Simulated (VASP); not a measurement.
# Te2Mo in VASP: relaxation of cell and atoms with PBE

Aim: the relaxation of cell and atoms of Te2Mo with PBE.

All numbers are computed with VASP 6.6.1; they aren't measurements. Logs are shortened: lines on timing, memory, paths and dates and some standing lists are left out, and cuts for length are marked.

## (1) The cell of the first run

The cell holds a slab with vacuum, 6 atoms: a = 6.362 Å, b = 3.480 Å, c = 36.176 Å, α = 90.00°, β = 90.14°, γ = 90.00°.

## (2) Relaxation of cell and atoms, PBE

INCAR

```
  PREC = Accurate
  ENCUT = 600
  EDIFF = 1E-7
  ISMEAR = 0
  SIGMA = 0.1
  LREAL = False
  LASPH = True
  NELM = 80
  ALGO = Fast
  ISIF = 3
  LWAVE = False
  LCHARG = False
  GGA = PE
  IBRION = 2
  NSW = 80
  EDIFFG = -0.01
```

KPOINTS

```
regular mesh
0
Gamma
  6 10 1
```

POSCAR

```
Te2Mo
1.0
    6.3616090156      0.0000000000      0.0000000000
    0.0000000000      3.4804030600      0.0000000000
   -0.0857412231      0.0000000000     36.1758904685
Te Mo
4 2
Direct
    0.0791521300      0.7500000000      0.4434726800
    0.9208478700      0.2500000000      0.5565273200
    0.5707489000      0.2500000000      0.4592964200
    0.4292511000      0.7500000000      0.5407035800
    0.8186524400      0.7500000000      0.5025346300
    0.1813475600      0.2500000000      0.4974653700
```

Potentials or basis: VASP PAW PBE potentials, release 64 (Te, Mo_sv).

Launch:

```bash
> cat potpaw_PBE.64/Te/POTCAR potpaw_PBE.64/Mo_sv/POTCAR > POTCAR
> mpirun -np 1 vasp_std > vasp.out
```

OUTCAR:

```text
PREC = Accurate
   ENCUT = 600
   EDIFF = 1E-7
   ISMEAR = 0
   LREAL = False
   LASPH = True
   NELM = 80
   ISIF = 3
   GGA = PE
   IBRION = 2
   NSW = 80
   EDIFFG = -0.01

 ion  position               nearest neighbor table
   1  0.079  0.750  0.443-   6 2.69   6 2.69   5 2.71   3 3.62   3 3.62
   2  0.921  0.250  0.557-   5 2.69   5 2.69   6 2.71   4 3.62   4 3.62
   3  0.571  0.250  0.459-   5 2.82   5 2.82   6 2.84   4 3.54   4 3.54   1 3.62   1 3.62
   4  0.429  0.750  0.541-   6 2.82   6 2.82   5 2.84   3 3.54   3 3.54   2 3.62   2 3.62
   5  0.819  0.750  0.503-   2 2.69   2 2.69   1 2.71   3 2.82   3 2.82   4 2.84   6 2.90   6 2.90

   6  0.181  0.250  0.497-   1 2.69   1 2.69   2 2.71   4 2.82   4 2.82   3 2.84   5 2.90   5 2.90

  LATTYP: Found a simple monoclinic cell.
 ALAT       =     6.3616090156
 B/A-ratio  =     0.5470947761
 C/A-ratio  =     5.6866104138
 COS(beta)  =    -0.0023701139

  Lattice vectors:

 A1 = (   6.3616090156,   0.0000000000,   0.0000000000)
 A2 = (   0.0000000000,   3.4804030600,   0.0000000000)
 A3 = (  -0.0857412231,   0.0000000000,  36.1758904685)

Analysis of symmetry for initial positions (statically):
=====================================================================
 Subroutine PRICEL returns:
 Original cell was already a primitive cell.

 Routine SETGRP: Setting up the symmetry group for a
 simple monoclinic supercell.

 Subroutine GETGRP returns: Found  4 space group operations
 (whereof  2 operations were pure point group operations)
 out of a pool of  4 trial point group operations.

The static configuration has the point symmetry S_2 .
 The point group associated with its full space group is C_2h.

Analysis of symmetry for dynamics (positions and initial velocities):
=====================================================================
 Subroutine PRICEL returns:
 Original cell was already a primitive cell.

 Routine SETGRP: Setting up the symmetry group for a
 simple monoclinic supercell.

 Subroutine GETGRP returns: Found  4 space group operations
 (whereof  2 operations were pure point group operations)
 out of a pool of  4 trial point group operations.

The dynamic configuration has the point symmetry S_2 .
 The point group associated with its full space group is C_2h.

 Subroutine INISYM returns: Found  4 space group operations
 (whereof  2 operations are pure point group operations),
 and found     1 'primitive' translations

----------------------------------------------------------------------------------------

                                     Primitive cell

  volume of cell :     800.9691

  direct lattice vectors                    reciprocal lattice vectors
     6.361609016  0.000000000  0.000000000     0.157192936  0.000000000  0.000372566
     0.000000000  3.480403060  0.000000000     0.000000000  0.287323044  0.000000000
    -0.085741223  0.000000000 36.175890469     0.000000000  0.000000000  0.027642720

  length of vectors
     6.361609016  3.480403060 36.175992077     0.157193378  0.287323044  0.027642720

  position of ions in fractional coordinates (direct lattice)
     0.079152130  0.750000000  0.443472680
     0.920847870  0.250000000  0.556527320
     0.570748900  0.250000000  0.459296420
     0.429251100  0.750000000  0.540703580
     0.818652440  0.750000000  0.502534630
     0.181347560  0.250000000  0.497465370

  ion indices of the primitive-cell ions
   primitive index   ion index
                 1           1
                 2           2
                 3           3
                 4           4
                 5           5
                 6           6

----------------------------------------------------------------------------------------

 KPOINTS: regular mesh

Automatic generation of k-mesh.
 Grid dimensions read from file:
 generate k-points for:    6   10    1

 Generating k-lattice:

  Cartesian coordinates                     Fractional coordinates (reciprocal lattice)
     0.026198823  0.000000000  0.000062094     0.166666667  0.000000000 -0.000000000
     0.000000000  0.028732304  0.000000000     0.000000000  0.100000000  0.000000000
     0.000000000  0.000000000  0.027642720     0.000000000  0.000000000  1.000000000

  Length of vectors
     0.026198896  0.028732304  0.027642720

  Shift w.r.t. Gamma in fractional coordinates (k-lattice)
     0.000000000  0.000000000  0.000000000

 Subroutine IBZKPT returns following result:
 ===========================================

 Found     24 irreducible k-points:

 Following reciprocal coordinates:
            Coordinates               Weight
  0.000000  0.000000  0.000000      1.000000
  0.166667  0.000000  0.000000      2.000000
  0.333333  0.000000  0.000000      2.000000
  0.500000  0.000000  0.000000      1.000000
  0.000000  0.100000  0.000000      2.000000
  0.166667  0.100000  0.000000      4.000000
[... 16 lines left out ...]
  0.333333  0.500000  0.000000      2.000000
  0.500000  0.500000  0.000000      1.000000
   k-points           NKPTS =     24   k-points in BZ     NKDIM =     24   number of bands    NBANDS=     31
   number of dos      NEDOS =    301   number of ions     NIONS =      6
   total plane-waves  NPLWV = 444528
   dimension x,y,z NGX =    54 NGY =   28 NGZ =  294
   dimension x,y,z NGXF=   108 NGYF=   56 NGZF=  588
   ions per type =               4   2
   NGX,Y,Z   is equivalent  to a cutoff of  14.11, 13.37, 13.51 a.u.
   NGXF,Y,Z  is equivalent  to a cutoff of  28.22, 26.75, 27.02 a.u.
 SYSTEM =  unknown system
   PREC   = accura    normal or accurate (medium, high low for compatibility)
   ISTART =      0    job   : 0-new  1-cont  2-samecut
   ICHARG =      2    charge: 1-file 2-atom 10-const
   ISPIN  =      1    spin polarized calculation?
   LNONCOLLINEAR =      F non collinear calculations
   LSORBIT =      F    spin-orbit coupling
   LASPH  =      T    aspherical Exc in radial PAW
   ENCUT  =  600.0 eV  44.10 Ry    6.64 a.u.  12.71  6.95 72.25*2*pi/ulx,y,z
   NELM   =     80;   NELMIN=  2; NELMDL= -5     # of ELM steps
   EDIFF  = 0.1E-06   stopping-criterion for ELM
   LREAL  =      F    real-space projection
   EDIFFG = -.1E-01   stopping-criterion for IOM
   NSW    =     80    number of steps for IOM
   IBRION =      2    ionic relax: 0-MD 1-quasi-New 2-CG
   NFREE  =      1    steps in history (QN), initial steepest desc. (CG)
   ISIF   =      3    stress and relaxation
   ISYM   =      2    0-nonsym 1-usesym 2-fastsym
   POTIM  = 0.5000    time-step for ionic-motion
   TEBEG  =    0.0;   TEEND  =   0.0 temperature during run
   PSTRESS=    0.0 pullay stress
   NELECT =      52.0000    total number of electrons
   NUPDOWN=      -1.0000    fix difference up-down
   EMIN   =  10.00;   EMAX   =-10.00  energy-range for DOS
   EFERMI =   0.00;   METHOD = LEGACY
   ISMEAR =     0;   SIGMA  =   0.10  broadening in eV -4-tet -1-fermi 0-gaus
   EFERMI_NEDOS =   21; number of points for ismear=-14 and -15
   IALGO  =     68    algorithm
   IMIX   =      4    mixing-type and parameters
     AMIX     =   0.40;   BMIX     =  1.00
     AMIX_MAG =   1.60;   BMIX_MAG =  1.00
  volume/ion in A,a.u.               =     133.49       900.87
  Fermi-wavevector in a.u.,A,eV,Ry     =   0.657967  1.243377  5.890240  0.432920
  Thomas-Fermi vector in A             =   1.729641
   LORBIT       =      0    0 simple, 1 ext, 2 COOP (PROOUT), +10 PAW based schemes
   GGA     = PE    functional components
   LHFCALC =     F    Hartree Fock is set to
   AEXX    =    0.0000 exact exchange contribution
   IVDW    =     0    specifies the selected vdW correction
   LEPSILON=     F    determine dielectric tensor
   LRPA    =     F    only Hartree local field effects (RPA)
 conjugate gradient relaxation of ions
 non-spin polarized calculation
 RMM-DIIS sequential band-by-band and
 Gauss-broadening in eV      SIGMA  =   0.10
  energy-cutoff  :      600.00
  volume of cell :      800.97
 maximum number of plane-waves:     26856
 NGX is ok and might be reduce to    54

--------------------------------------- Ionic step        1  -------------------------------------------

 number of electron      52.0000000 magnetization

 Free energy of the ion-electron system (eV)
  ---------------------------------------------------
  ext. energy  EPLUGINS =         0.00000000
  ---------------------------------------------------
  free energy    TOTEN  =       -35.96121051 eV

  energy without entropy =      -35.95375038  energy(sigma->0) =      -35.95748045

------------------------ aborting loop because EDIFF is reached ----------------------------------------

  FORCE on cell =-STRESS in cart. coord.  units (eV):
  Direction    XX          YY          ZZ          XY          YZ          ZX
  --------------------------------------------------------------------------------------
  -------------------------------------------------------------------------------------
  Total        0.3983580      0.1191450      1.3227815      0.0000000      0.0000000      0.1431242
  in kB        0.7968350      0.2383255      2.6459580      0.0000000      0.0000000      0.2862911
  external PRESSURE =       1.2270395 kB  Pullay stress =       0.0000000 kB
[... 265 lines left out ...]
  energy  without entropy=      -35.9606333621  energy(sigma->0) =      -35.96471095

--------------------------------------- Ionic step        8  -------------------------------------------

 number of electron      51.9999998 magnetization

 Free energy of the ion-electron system (eV)
  ---------------------------------------------------
  ext. energy  EPLUGINS =         0.00000000
  ---------------------------------------------------
  free energy    TOTEN  =       -35.96883250 eV

  energy without entropy =      -35.96055696  energy(sigma->0) =      -35.96469473

 E-fermi :  -2.1046     XC(G=0):  -2.2965

 val. band max:       -2.1084109503   @ k =   0.0000   0.1000   0.0000
 cond. band min:      -2.0706049739   @ k =   0.5000   0.0000   0.0000
 fundamental gap:      0.0378059763
 Fermi energy:        -2.1045654449

 k-point     1 :       0.0000    0.0000    0.0000
  band No.  band energies     occupation
      1     -63.2006      2.00000
      2     -63.1416      2.00000
      3     -37.4463      2.00000
      4     -37.3815      2.00000
      5     -37.3373      2.00000
      6     -37.2167      2.00000
[... 838 lines left out ...]
  FREE ENERGIE OF THE ION-ELECTRON SYSTEM (eV)
  ---------------------------------------------------
  free  energy   TOTEN  =       -35.9688325022 eV

  energy  without entropy=      -35.9605569574  energy(sigma->0) =      -35.96469473

 reached required accuracy - stopping structural energy minimisation
```

Run time: 3.1 h. Hardware: 1 thread of Oxide Virtual Turin-like, shared host; peak memory 1.4 GiB.

What came out:

```yaml
Free_energy: -35.9688 eV
Relaxed_cell: a = 6.369 Å, b = 3.462 Å, c = 36.405 Å, α = 90.00°, β = 89.88°, γ = 90.00°
Space_group_after_relaxing_to_0.1_Å: P2_1/m (No. 11)
Energy_gained_by_relaxing: 1.3 meV/atom
Ionic_steps: 8
Largest_force_after_relaxing: 0.009 eV/Å
Band_gap_on_the_k_mesh: zero (bands 26 and 27 overlap by 0.24 eV)
```

Forces in eV/Å, atoms in the order of the input:
```
Te  -0.002  0.000 -0.009
Te   0.002  0.000  0.009
Te   0.001  0.000 -0.002
Te  -0.001  0.000  0.002
Mo  -0.005  0.000  0.001
Mo   0.005  0.000 -0.001
```

Step by step:
| step | energy change (eV) | largest force (eV/Å) | pressure (GPa) | volume (Å³) |
| --- | --- | --- | --- | --- |
| 1 | 0.0000 | 0.2615 | 0.12 | 800.97 |
| 2 | 0.0017 | 0.2376 | -0.24 | 812.86 |
| 3 | -0.0055 | 0.0657 | -0.05 | 806.46 |
| 4 | -0.0073 | 0.0193 | -0.01 | 803.64 |
| 5 | -0.0074 | 0.0148 | 0.00 | 803.02 |
| 6 | -0.0075 | 0.0118 | 0.00 | 803.12 |
| 7 | -0.0076 | 0.0190 | 0.00 | 803.18 |
| 8 | -0.0076 | 0.0088 | 0.00 | 802.80 |

Final structure:
```
Te Mo
1.0
     6.36922    0.00000    0.01430
     0.00000    3.46228    0.00000
    -0.00418    0.00000   36.40465
Te Mo
4 2
Direct
  0.07891 0.75000 0.44317
  0.92109 0.25000 0.55683
  0.57039 0.25000 0.45928
  0.42961 0.75000 0.54072
  0.81906 0.75000 0.50264
  0.18094 0.25000 0.49736
```

Levels at points of the mesh, in eV from the Fermi level:
```tsv
k point	band 24	band 25	band 26	band 27	band 28	band 29
(0.00, 0.00, 0.00)	-0.60	-0.41	0.18	0.58	1.07	1.60
(0.50, 0.00, 0.00)	-0.92	-0.80	-0.63	0.03	1.08	1.34
(0.00, 0.50, 0.00)	-1.67	-1.49	-1.49	1.11	1.11	1.40
(0.50, 0.50, 0.00)	-1.75	-0.92	-0.92	1.05	1.05	1.78
```

Caveat: there is no dipole correction, which matters where the two faces differ; the relaxation moved the vacuum too, so the length across it says nothing of the material; spin-orbit coupling is left out, which moves the levels of the heavy elements.

The gap in the log of VASP goes by the Fermi energy; the results here count the filled bands.